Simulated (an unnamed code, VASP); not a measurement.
Two plane-wave programs on Sr

```
Sr
1.0
     6.39600    0.00000    0.00000
    -3.19800    5.53910    0.00000
     0.00000    0.00000    3.80085
Sr
3
Cartesian
  0.0000 0.0000 0.0000
  0.0000 3.6927 1.9004
  3.1980 1.8464 1.9004
```

Alike in both runs: task single point; functional LDA; k mesh 6 × 6 × 9; occupations fermi-dirac, width 0.1 eV; no spin polarisation.

|  | VASP | unnamed code |
| --- | --- | --- |
| version | VASP 6.6.1 | unnamed code |
| potentials or method | VASP PAW LDA potentials, release 64 (Sr_sv) | plane waves (420 eV) with PAW, scalar-relativistic |
| plane-wave cutoff (eV) | 520 | 420 |
| valence electrons in the cell | 30 | 30 |

```csv
,VASP,unnamed code,unnamed code less VASP
pressure (GPa),1.2,1.2,0.00
"traceless stress, the component that is largest in VASP (GPa)",-0.14,-0.13,+0.005
```

The unnamed code warns that its potentials were made for another functional, while VASP's fit it. LDA's correlation is that of Perdew and Zunger in VASP and of Perdew and Wang (1992) in the unnamed code.

How long it took:

|  | VASP | unnamed code |
| --- | --- | --- |
| wall time | not given | 2.9 s |
| run on | 1 core | 2 threads |
| processor | Intel Xeon 6975P-C (Granite Rapids) | Arm Neoverse V2 |
| launch command | `mpirun -np 1 vasp_std > vasp.out` | not recorded |

Each run was timed once on a host shared with other jobs, which can slow it. A run may also have computed things that aren't shown. The unnamed code was a development build. These times show the scale of the cost.
